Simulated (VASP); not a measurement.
Input of a VASP 6.6.1 run:

Contents of POSCAR:

```
SiC
1.0
    3.0455690678      0.0000000000      0.0000000000
   -1.5227845339      2.6375401817      0.0000000000
    0.0000000000      0.0000000000     22.6000000000
Si C
1 1
Direct
    0.3333333333      0.6666666667      0.3375126737
    0.6666666667      0.3333333333      0.3373327647
```

The input INCAR.step1:

```
SYSTEM = SiC
PREC = Accurate
ENCUT = 580
ISMEAR = 0
SIGMA = 0.04
LREAL = .FALSE.
LASPH = .TRUE.
NELM = 120
LDIPOL = .TRUE.
IDIPOL = 3
DIPOL = 0.5 0.5 0.337
NBANDS = 11
GGA = PE
ALGO = Normal
EDIFF = 1E-5
LWAVE = .TRUE.
LCHARG = .FALSE.
GGA_COMPAT = .FALSE.
NELMDL = -8
```

The input INCAR.step2:

```
SYSTEM = SiC
PREC = Accurate
ENCUT = 580
EDIFF = 1E-6
ISMEAR = 0
SIGMA = 0.04
LREAL = .FALSE.
LASPH = .TRUE.
NELM = 120
ALGO = Normal
ISIF = 2
LWAVE = .FALSE.
LCHARG = .FALSE.
LDIPOL = .TRUE.
IDIPOL = 3
DIPOL = 0.5 0.5 0.337
METAGGA = R2SCAN
LMIXTAU = .TRUE.
LUSE_VDW = .TRUE.
IVDW_NL = 2
BPARAM = 11.95
CPARAM = 0.0093
NBANDS = 11
ISTART = 1
GGA_COMPAT = .FALSE.
```

Contents of KPOINTS:

```
Automatic mesh
0
G
  12 12 1
  0 0 0
```

Potentials or basis: VASP PAW PBE potentials, release 64 (Si, C).

Launch:

```bash
$ cat potpaw_PBE.64/Si/POTCAR potpaw_PBE.64/C/POTCAR > POTCAR
$ cp INCAR.step1 INCAR
$ mpirun -np 1 vasp_std > vasp.out
$ cp INCAR.step2 INCAR
$ mpirun -np 1 vasp_std > vasp.out
```

(1) Predict the band gap on the k mesh.

(2) Estimate the largest force.

## Answers

(1) 2.92 eV, indirect (least direct gap 3.02 eV).

(2) 0.025 eV/Å.

Caveat: the PAW data sets were made with another functional, which shifts forces and pressure a little.

Cost: the VASP run behind this (2 atoms in its input) took 6.6 min (wall time) on one MPI rank of Intel Xeon Platinum 8488C (Sapphire Rapids). The host was shared with other jobs, which can slow a run.
